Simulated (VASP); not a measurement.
Write the native input for VASP 6.6.1 that does the following.

* Task: single point
* Functional: LDA
* Potentials or basis: VASP PAW LDA potentials, release 64 (Al, N)
* Cutoff: 600 eV
* k mesh: 10 × 10 × 10
* Occupations: gaussian, width 0.01 eV
* Spin: no spin polarisation
* Dipole correction: no
* Further INCAR settings: ALGO = Normal; EDIFF = 1e-06; NBANDS = 11

The structure of AlN lies in POSCAR:

```
AlN
1.0
    0.0000000000      2.0691508618      2.0691508618
    2.0691508618      0.0000000000      2.0691508618
    2.0691508618      2.0691508618      0.0000000000
Al N
1 1
Direct
    0.0000000000      0.0000000000      0.0000000000
    0.7500000000      0.7500000000      0.7500000000
```

The input as run:

INCAR

```
SYSTEM = AlN
PREC = Accurate ; ENCUT = 600
EDIFF = 1E-6 ; ISMEAR = 0
SIGMA = 0.01 ; LREAL = .FALSE.
LASPH = .TRUE. ; NELM = 120
ALGO = Normal ; ISIF = 2
LWAVE = .FALSE. ; LCHARG = .TRUE.
GGA = CA ; LELF = .TRUE.
LVHAR = .TRUE. ; NBANDS = 11
GGA_COMPAT = .FALSE.
```

KPOINTS

```
regular mesh
0
G
  10 10 10
  0 0 0
```

Potentials or basis: VASP PAW LDA potentials, release 64 (Al, N).

Command:

```console
$ cat potpaw_LDA.64/Al/POTCAR potpaw_LDA.64/N/POTCAR > POTCAR
$ mpirun -np 1 vasp_std > vasp.out
```

It gave:

```
Pressure               : 41.3 GPa
Band gap on the k mesh : 3.28 eV (least direct gap 5.23 eV)
```

Caveat: the cell stands under pressure.

Wall time 8 s on 1 thread of Intel Xeon 8481C (shared host), peak memory 0.13 GiB.
